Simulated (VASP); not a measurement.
Set up this calculation in VASP 6.6.1, as the native input.

```yaml
Task: single point
Functional: LDA
Potentials_or_basis: VASP PAW LDA potentials, release 64 (Si, C)
Cutoff: 600 eV
k_mesh: 8 × 8 × 8
Occupations: gaussian, width 0.01 eV
Spin: no spin polarisation
Dipole_correction: no
Further_INCAR_settings: ALGO = Normal; EDIFF = 1e-06; NBANDS = 11
```

The structure of SiC lies in POSCAR:

```
SiC
1.0
   -0.0108224269      2.1590741596      2.1590741596
    2.1590741596     -0.0108224269      2.1590741596
    2.1590741596      2.1590741596     -0.0108224269
Si C
1 1
Direct
    0.0002590393      0.0002590393      0.0002590393
    0.7497409607      0.7497409607      0.7497409607
```

This cell differs from its parent crystal: equal xy, yz and zx engineering shears of -0.5 %.

These files were run (other wordings do the same):

INCAR

```
PREC = Accurate ; ENCUT = 600
EDIFF = 1E-6 ; ISMEAR = 0
SIGMA = 0.01 ; LREAL = False
LASPH = True ; NELM = 120
ALGO = Normal ; ISIF = 2
LWAVE = False ; LCHARG = False
NBANDS = 11 ; GGA_COMPAT = False
```

KPOINTS

```
regular mesh
0
Gamma
  8 8 8
```

Potentials or basis: VASP PAW LDA potentials, release 64 (Si, C).

Launch:

```sh
$ cat potpaw_LDA.64/Si/POTCAR potpaw_LDA.64/C/POTCAR > POTCAR
$ mpirun -np 1 vasp_std > vasp.out
```

Results of the run:

```yaml
Pressure: 0.3 GPa
Band_gap_on_the_k_mesh: 1.23 eV (least direct gap 4.47 eV)
```

Caveat: the cell differs from its parent crystal (equal xy, yz and zx engineering shears of -0.5 %).

Run time: 7.9 s on 1 thread of Intel Xeon 8481C, on a shared host, peak memory 0.13 GiB.
